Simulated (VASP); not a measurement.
# SiB4Mo (F-43m) in VASP: further runs

SiB4Mo is run at these levels: PBE; tasks: single point, relaxation of cell and atoms.

All numbers are computed with VASP 6.6.1; they aren't measurements. Logs are shortened: lines on timing, memory, paths and dates and some standing lists are left out, and cuts for length are marked.

### 1 The cell of the first run

It takes space group F-43m (No. 216, cubic). Conventional cell: a = 5.903 Å, b = 5.903 Å, c = 5.903 Å, α = 90.00°, β = 90.00°, γ = 90.00°. Within 3.3 Å of Si (site symmetry -43m) lie 12 B at 2.47 Å and 4 Mo at 2.56 Å. B (site symmetry 3m) has 6 B at 1.87 to 2.30 Å and 3 Mo at 2.43 Å and 3 Si at 2.47 Å within 2.5 Å. Within 3.2 Å of Mo (site symmetry -43m) lie 12 B at 2.43 Å and 4 Si at 2.56 Å.

The cell was generated, and may not be a known phase.

### 2 Single point, PBE

INCAR reads:

```
PREC     = Accurate       # precision mode
ENCUT    = 520            # plane-wave cutoff, eV
EDIFF    = 1E-6           # SCF threshold, eV
ISMEAR   = 0              # smearing method
SIGMA    = 0.1            # smearing width, eV
LREAL    = False          # projectors in reciprocal space
LASPH    = True           # aspherical terms in the spheres
NELM     = 100            # most SCF steps
ALGO     = Normal         # electronic algorithm
ISIF     = 2              # what is computed and relaxed
LWAVE    = False          # write WAVECAR
LCHARG   = False          # write CHGCAR
GGA      = PE             # functional
NBANDS   = 24             # bands
```

KPOINTS reads:

```
regular mesh
0
Gamma
  12 12 12
```

POSCAR reads:

```
SiB4Mo
1.0
    0.0000000000      2.9515970727      2.9515970727
    2.9515970727      0.0000000000      2.9515970727
    2.9515970727      2.9515970727      0.0000000000
Si B Mo
1 4 1
Direct
    0.0000000000      0.0000000000      0.0000000000
    0.6121007671      0.6121007671      0.1636976988
    0.6121007671      0.1636976988      0.6121007671
    0.1636976988      0.6121007671      0.6121007671
    0.6121007671      0.6121007671      0.6121007671
    0.2500000000      0.2500000000      0.2500000000
```

Potentials or basis: VASP PAW PBE potentials, release 64 (Si, B, Mo_sv).

Launch:

```sh
$ cat potpaw_PBE.64/Si/POTCAR potpaw_PBE.64/B/POTCAR potpaw_PBE.64/Mo_sv/POTCAR > POTCAR
$ mpirun -np 1 vasp_std > vasp.out
```

OUTCAR:

```text
PREC = Accurate
   ENCUT = 520
   EDIFF = 1E-6
   ISMEAR = 0
   LREAL = False
   LASPH = True
   NELM = 100
   ISIF = 2
   GGA = PE

 ion  position               nearest neighbor table
   1  0.000  0.000  0.000-   2 2.47   3 2.47   4 2.47   5 2.47   5 2.47   5 2.47   3 2.47   4 2.47
                             2 2.47   2 2.47   4 2.47   3 2.47   6 2.56   6 2.56   6 2.56   6 2.56
   2  0.612  0.612  0.164-   3 1.87   4 1.87   5 1.87   6 2.43   6 2.43   6 2.43   1 2.47   1 2.47
                             1 2.47
   3  0.612  0.164  0.612-   2 1.87   4 1.87   5 1.87   6 2.43   6 2.43   6 2.43   1 2.47   1 2.47
                             1 2.47
   4  0.164  0.612  0.612-   2 1.87   3 1.87   5 1.87   6 2.43   6 2.43   6 2.43   1 2.47   1 2.47
                             1 2.47
   5  0.612  0.612  0.612-   2 1.87   3 1.87   4 1.87   6 2.43   6 2.43   6 2.43   1 2.47   1 2.47
                             1 2.47
   6  0.250  0.250  0.250-   3 2.43   4 2.43   2 2.43   4 2.43   2 2.43   3 2.43   5 2.43   5 2.43
                             5 2.43   2 2.43   3 2.43   4 2.43   1 2.56   1 2.56   1 2.56   1 2.56

  LATTYP: Found a face centered cubic cell.
 ALAT       =     5.9031941454

  Lattice vectors:

 A1 = (   0.0000000000,   2.9515970727,   2.9515970727)
 A2 = (   2.9515970727,   0.0000000000,   2.9515970727)
 A3 = (   2.9515970727,   2.9515970727,   0.0000000000)

Analysis of symmetry for initial positions (statically):
=====================================================================
 Subroutine PRICEL returns:
 Original cell was already a primitive cell.

 Routine SETGRP: Setting up the symmetry group for a
 face centered cubic supercell.

 Subroutine GETGRP returns: Found 24 space group operations
 (whereof 24 operations were pure point group operations)
 out of a pool of 48 trial point group operations.

The static configuration has the point symmetry T_d .

Analysis of symmetry for dynamics (positions and initial velocities):
=====================================================================
 Subroutine PRICEL returns:
 Original cell was already a primitive cell.

 Routine SETGRP: Setting up the symmetry group for a
 face centered cubic supercell.

 Subroutine GETGRP returns: Found 24 space group operations
 (whereof 24 operations were pure point group operations)
 out of a pool of 48 trial point group operations.

The dynamic configuration has the point symmetry T_d .

 Subroutine INISYM returns: Found 24 space group operations
 (whereof 24 operations are pure point group operations),
 and found     1 'primitive' translations

----------------------------------------------------------------------------------------

                                     Primitive cell

  volume of cell :      51.4282

  direct lattice vectors                    reciprocal lattice vectors
     0.000000000  2.951597073  2.951597073    -0.169399816  0.169399816  0.169399816
     2.951597073  0.000000000  2.951597073     0.169399816 -0.169399816  0.169399816
     2.951597073  2.951597073  0.000000000     0.169399816  0.169399816 -0.169399816

  length of vectors
     4.174188611  4.174188611  4.174188611     0.293409088  0.293409088  0.293409088

  position of ions in fractional coordinates (direct lattice)
     0.000000000  0.000000000  0.000000000
     0.612100767  0.612100767  0.163697699
     0.612100767  0.163697699  0.612100767
     0.163697699  0.612100767  0.612100767
     0.612100767  0.612100767  0.612100767
     0.250000000  0.250000000  0.250000000

  ion indices of the primitive-cell ions
   primitive index   ion index
                 1           1
                 2           2
                 3           3
                 4           4
                 5           5
                 6           6

----------------------------------------------------------------------------------------

 KPOINTS: regular mesh

Automatic generation of k-mesh.
 Grid dimensions read from file:
 generate k-points for:   12   12   12

 Generating k-lattice:

  Cartesian coordinates                     Fractional coordinates (reciprocal lattice)
    -0.014116651  0.014116651  0.014116651     0.083333333  0.000000000  0.000000000
     0.014116651 -0.014116651  0.014116651     0.000000000  0.083333333  0.000000000
     0.014116651  0.014116651 -0.014116651     0.000000000  0.000000000  0.083333333

  Length of vectors
     0.024450757  0.024450757  0.024450757

  Shift w.r.t. Gamma in fractional coordinates (k-lattice)
     0.000000000  0.000000000  0.000000000

 Subroutine IBZKPT returns following result:
 ===========================================

 Found     72 irreducible k-points:

 Following reciprocal coordinates:
            Coordinates               Weight
  0.000000  0.000000  0.000000      1.000000
  0.083333  0.000000  0.000000      8.000000
  0.166667  0.000000  0.000000      8.000000
  0.250000  0.000000  0.000000      8.000000
  0.333333  0.000000  0.000000      8.000000
  0.416667  0.000000  0.000000      8.000000
[... 16 lines left out ...]
  0.500000  0.166667  0.000000     24.000000
 -0.416667  0.166667  0.000000     24.000000
 [... further k-points ...]
   k-points           NKPTS =     72   k-points in BZ     NKDIM =     72   number of bands    NBANDS=     24
   number of dos      NEDOS =    301   number of ions     NIONS =      6
   total plane-waves  NPLWV =  32768
   dimension x,y,z NGX =    32 NGY =   32 NGZ =   32
   dimension x,y,z NGXF=    64 NGYF=   64 NGZF=   64
   ions per type =               1   4   1
   NGX,Y,Z   is equivalent  to a cutoff of  12.74, 12.74, 12.74 a.u.
   NGXF,Y,Z  is equivalent  to a cutoff of  25.49, 25.49, 25.49 a.u.
 SYSTEM =  unknown system
   PREC   = accura    normal or accurate (medium, high low for compatibility)
   ISTART =      0    job   : 0-new  1-cont  2-samecut
   ICHARG =      2    charge: 1-file 2-atom 10-const
   ISPIN  =      1    spin polarized calculation?
   LNONCOLLINEAR =      F non collinear calculations
   LSORBIT =      F    spin-orbit coupling
   LASPH  =      T    aspherical Exc in radial PAW
   ENCUT  =  520.0 eV  38.22 Ry    6.18 a.u.   7.76  7.76  7.76*2*pi/ulx,y,z
   NELM   =    100;   NELMIN=  2; NELMDL= -5     # of ELM steps
   EDIFF  = 0.1E-05   stopping-criterion for ELM
   LREAL  =      F    real-space projection
   EDIFFG = 0.1E-04   stopping-criterion for IOM
   NSW    =      0    number of steps for IOM
   IBRION =     -1    ionic relax: 0-MD 1-quasi-New 2-CG
   NFREE  =      0    steps in history (QN), initial steepest desc. (CG)
   ISIF   =      2    stress and relaxation
   ISYM   =      2    0-nonsym 1-usesym 2-fastsym
   POTIM  = 0.5000    time-step for ionic-motion
   TEBEG  =    0.0;   TEEND  =   0.0 temperature during run
   PSTRESS=    0.0 pullay stress
   NELECT =      30.0000    total number of electrons
   NUPDOWN=      -1.0000    fix difference up-down
   EMIN   =  10.00;   EMAX   =-10.00  energy-range for DOS
   EFERMI =   0.00;   METHOD = LEGACY
   ISMEAR =     0;   SIGMA  =   0.10  broadening in eV -4-tet -1-fermi 0-gaus
   EFERMI_NEDOS =   21; number of points for ismear=-14 and -15
   IALGO  =     38    algorithm
   IMIX   =      4    mixing-type and parameters
     AMIX     =   0.40;   BMIX     =  1.00
     AMIX_MAG =   1.60;   BMIX_MAG =  1.00
  volume/ion in A,a.u.               =       8.57        57.84
  Fermi-wavevector in a.u.,A,eV,Ry     =   1.367881  2.584919 25.457824  1.871097
  Thomas-Fermi vector in A             =   2.493894
   LORBIT       =      0    0 simple, 1 ext, 2 COOP (PROOUT), +10 PAW based schemes
   GGA     = PE    functional components
   LHFCALC =     F    Hartree Fock is set to
   AEXX    =    0.0000 exact exchange contribution
   IVDW    =     0    specifies the selected vdW correction
   LEPSILON=     F    determine dielectric tensor
   LRPA    =     F    only Hartree local field effects (RPA)
 non-spin polarized calculation
 Gauss-broadening in eV      SIGMA  =   0.10
  energy-cutoff  :      520.00
  volume of cell :       51.43
 maximum number of plane-waves:      1411
   NGX = 15   NGY = 15   NGZ = 15

 number of electron      30.0000003 magnetization

 Free energy of the ion-electron system (eV)
  ---------------------------------------------------
  ext. energy  EPLUGINS =         0.00000000
  ---------------------------------------------------
  free energy    TOTEN  =       -39.89936870 eV

  energy without entropy =      -39.89681485  energy(sigma->0) =      -39.89809177

 E-fermi :  11.9437     XC(G=0): -12.8722

 val. band max:       11.9263162526   @ k =  -0.4167   0.4167   0.0000
 cond. band min:      12.0051017587   @ k =  -0.4167   0.1667   0.0833
 fundamental gap:      0.0787855061
 Fermi energy:        11.9437323943

 k-point     1 :       0.0000    0.0000    0.0000
  band No.  band energies     occupation
      1     -49.4865      2.00000
      2     -23.7205      2.00000
      3     -23.7205      2.00000
      4     -23.7205      2.00000
      5      -4.4206      2.00000
      6       2.6781      2.00000
[... 16 lines left out ...]
     23      16.2650      0.00000
     24      20.2665      0.00000

 k-point     2 :       0.0833    0.0000    0.0000
  band No.  band energies     occupation
      1     -49.4863      2.00000
      2     -23.7236      2.00000
      3     -23.7210      2.00000
      4     -23.7210      2.00000
      5      -4.3394      2.00000
      6       2.2523      2.00000
[... 16 lines left out ...]
     23      16.4223      0.00000
     24      20.2010      0.00000

 k-point     3 :       0.1667    0.0000    0.0000
  band No.  band energies     occupation
      1     -49.4861      2.00000
      2     -23.7321      2.00000
      3     -23.7224      2.00000
      4     -23.7224      2.00000
      5      -4.1010      2.00000
      6       1.5286      2.00000
[... 16 lines left out ...]
     23      16.6940      0.00000
     24      19.8561      0.00000

 k-point     4 :       0.2500    0.0000    0.0000
  band No.  band energies     occupation
      1     -49.4857      2.00000
      2     -23.7436      2.00000
      3     -23.7244      2.00000
      4     -23.7244      2.00000
      5      -3.7223      2.00000
      6       0.7747      2.00000
[... 16 lines left out ...]
     23      16.9236      0.00000
     24      19.2893      0.00000

 k-point     5 :       0.3333    0.0000    0.0000
  band No.  band energies     occupation
      1     -49.4853      2.00000
      2     -23.7551      2.00000
      3     -23.7263      2.00000
      4     -23.7263      2.00000
      5      -3.2374      2.00000
      6       0.0412      2.00000
[... 16 lines left out ...]
     23      16.7941      0.00000
     24      18.9948      0.00000

 k-point     6 :       0.4167    0.0000    0.0000
  band No.  band energies     occupation
      1     -49.4850      2.00000
      2     -23.7635      2.00000
      3     -23.7277      2.00000
      4     -23.7277      2.00000
      5      -2.7250      2.00000
      6      -0.6095      2.00000
[... 16 lines left out ...]
     23      17.0386      0.00000
     24      19.2475      0.00000
[... 379 lines left out ...]
 k-point    21 :       0.3333    0.1667    0.0000
  band No.  band energies     occupation
      1     -49.4853      2.00000
      2     -23.7490      2.00000
      3     -23.7295      2.00000
      4     -23.7292      2.00000
      5      -3.3112      2.00000
      6       0.4961      2.00000
[... 16 lines left out ...]
     23      17.5477      0.00000
     24      18.8000      0.00000

 k-point    22 :       0.4167    0.1667    0.0000
  band No.  band energies     occupation
      1     -49.4850      2.00000
      2     -23.7573      2.00000
      3     -23.7324      2.00000
      4     -23.7305      2.00000
      5      -2.8291      2.00000
      6      -0.0716      2.00000
[... 16 lines left out ...]
     23      17.1299      0.00000
     24      18.7933      0.00000

 k-point    23 :       0.5000    0.1667    0.0000
  band No.  band energies     occupation
      1     -49.4848      2.00000
      2     -23.7623      2.00000
      3     -23.7350      2.00000
      4     -23.7308      2.00000
      5      -2.3895      2.00000
      6      -0.5515      2.00000
[... 16 lines left out ...]
     23      17.9251      0.00000
     24      18.8289      0.00000

 k-point    24 :      -0.4167    0.1667    0.0000
  band No.  band energies     occupation
      1     -49.4847      2.00000
      2     -23.7626      2.00000
      3     -23.7365      2.00000
      4     -23.7300      2.00000
      5      -2.3053      2.00000
      6      -0.6380      2.00000
[... 16 lines left out ...]
     23      18.1156      0.00000
     24      18.7265      0.00000

 [... further k-points ...]

------------------------ aborting loop because EDIFF is reached ----------------------------------------

  FORCE on cell =-STRESS in cart. coord.  units (eV):
  Direction    XX          YY          ZZ          XY          YZ          ZX
  --------------------------------------------------------------------------------------
  -------------------------------------------------------------------------------------
  Total        0.0593191      0.0593191      0.0593191      0.0000000      0.0000000     -0.0000000
  in kB        1.8480082      1.8480082      1.8480082      0.0000000      0.0000000     -0.0000000
  external PRESSURE =       1.8480082 kB  Pullay stress =       0.0000000 kB

 VOLUME and BASIS-vectors are now :
 -----------------------------------------------------------------------------
  energy-cutoff  :      520.00
  volume of cell :       51.43
      direct lattice vectors                 reciprocal lattice vectors
     0.000000000  2.951597073  2.951597073    -0.169399816  0.169399816  0.169399816
     2.951597073  0.000000000  2.951597073     0.169399816 -0.169399816  0.169399816
     2.951597073  2.951597073  0.000000000     0.169399816  0.169399816 -0.169399816

 POSITION                                       TOTAL-FORCE (eV/Angst)
 -----------------------------------------------------------------------------------
      0.00000      0.00000      0.00000        -0.000000      0.000000      0.000000
      2.28984      2.28984      3.61335        -0.005457     -0.005457      0.005457
      2.28984      3.61335      2.28984        -0.005457      0.005457     -0.005457
      3.61335      2.28984      2.28984         0.005457     -0.005457     -0.005457
      3.61335      3.61335      3.61335         0.005457      0.005457      0.005457
      1.47580      1.47580      1.47580         0.000000      0.000000      0.000000
 -----------------------------------------------------------------------------------
    total drift:                                0.000000      0.000000      0.000000

  FREE ENERGIE OF THE ION-ELECTRON SYSTEM (eV)
  ---------------------------------------------------
  free  energy   TOTEN  =       -39.8993686979 eV

  energy  without entropy=      -39.8968148450  energy(sigma->0) =      -39.89809177
```

Wall time 2 min (1 thread of Intel Xeon 8481C, shared host); peak memory 0.23 GiB.

Results:

```
Free energy            : -39.8994 eV
Pressure               : 0.2 GPa
Largest force          : 0.009 eV/Å
Band gap on the k mesh : zero (bands 15 and 16 overlap by 0.60 eV)
```

Forces on the atoms (eV/Å):
```
Si   0.000  0.000  0.000
B   -0.005 -0.005  0.005
B   -0.005  0.005 -0.005
B    0.005 -0.005 -0.005
B    0.005  0.005  0.005
Mo   0.000  0.000  0.000
```

Levels at points of the mesh, in eV from the Fermi level:
```tsv
k point	band 13	band 14	band 15	band 16	band 17	band 18
(0.00, 0.00, 0.00)	-3.35	-3.35	-2.67	0.84	0.84	0.84
(0.50, 0.00, 0.00)	-3.36	-3.36	0.25	1.73	2.68	2.68
(0.50, 0.50, 0.00)	-3.08	-1.08	-0.84	-0.25	1.89	1.89
```

### 3 Relaxation of cell and atoms, PBE

This run uses another cell than the first one, of 8.60 Å³/atom.

INCAR reads:

```
PREC = Accurate
ENCUT = 600
EDIFF = 1E-6
ISMEAR = 0
SIGMA = 0.1
LREAL = F
LASPH = T
NELM = 100
ALGO = Normal
ISIF = 3
LWAVE = F
LCHARG = F
GGA = PE
IBRION = 2
NSW = 100
EDIFFG = -0.01
```

KPOINTS reads:

```
Automatic mesh
0
Gamma
  12 12 12
```

POSCAR reads:

```
SiB4Mo
1.0
    0.0000000000      2.9545370563      2.9545370563
    2.9545370563      0.0000000000      2.9545370563
    2.9545370563      2.9545370563      0.0000000000
Si B Mo
1 4 1
Direct
    0.0000000000      0.0000000000      0.0000000000
    0.6114415348      0.6114415348      0.1656753957
    0.6114415348      0.1656753957      0.6114415348
    0.1656753957      0.6114415348      0.6114415348
    0.6114415348      0.6114415348      0.6114415348
    0.2500000000      0.2500000000      0.2500000000
```

Potentials or basis: VASP PAW PBE potentials, release 64 (Si, B, Mo_sv).

Launch:

```sh
$ cat potpaw_PBE.64/Si/POTCAR potpaw_PBE.64/B/POTCAR potpaw_PBE.64/Mo_sv/POTCAR > POTCAR
$ mpirun -np 1 vasp_std > vasp.out
```

Wall time 8.3 min (1 thread of Intel Xeon 8481C, shared host); peak memory 0.28 GiB.

The run converged. Its results:

```yaml
Free_energy: -39.9034 eV
Relaxed_volume: 8.57 Å³/atom
Relaxed_cell: a = 4.175 Å, b = 4.175 Å, c = 4.175 Å, α = 60.00°, β = 60.00°, γ = 60.00°
Space_group_after_relaxing_to_0.1_Å: F-43m (No. 216)
Energy_gained_by_relaxing: 0.2 meV/atom
Ionic_steps: 6
Pressure_after_relaxing: 0.0 GPa
Band_gap_on_the_k_mesh: zero (bands 15 and 16 overlap by 0.60 eV)
```

Step by step:
| step | energy change (eV) | largest force (eV/Å) | pressure (GPa) | volume (Å³) |
| --- | --- | --- | --- | --- |
| 1 | 0.0000 | 0.0682 | -0.11 | 51.58 |
| 2 | -0.0007 | 0.0360 | -0.15 | 51.54 |
| 3 | -0.0009 | 0.0243 | -0.22 | 51.46 |
| 4 | -0.0010 | 0.0051 | -0.19 | 51.49 |
| 5 | -0.0010 | 0.0055 | 0.31 | 51.38 |
| 6 | -0.0010 | 0.0009 | -0.01 | 51.44 |

Final structure:
```
Si B Mo
1.0
     0.00000    2.95188    2.95188
     2.95188    0.00000    2.95188
     2.95188    2.95188    0.00000
Si B Mo
1 4 1
Direct
  0.00000 0.00000 0.00000
  0.61217 0.61217 0.16348
  0.61217 0.16348 0.61217
  0.16348 0.61217 0.61217
  0.61217 0.61217 0.61217
  0.25000 0.25000 0.25000
```

Levels at points of the mesh, in eV from the Fermi level:
```csv
k point,band 12,band 13,band 14,band 15,band 16,band 17,band 18,band 19
"(0.00, 0.00, 0.00)",-3.36,-3.36,-3.36,-2.68,0.85,0.85,0.85,3.88
"(0.50, 0.00, 0.00)",-4.23,-3.37,-3.37,0.26,1.73,2.67,2.67,3.08
"(0.50, 0.50, 0.00)",-3.08,-3.08,-1.07,-0.84,-0.25,1.89,1.89,2.65
```

The gap in the log of VASP goes by the Fermi energy; the results here count the filled bands.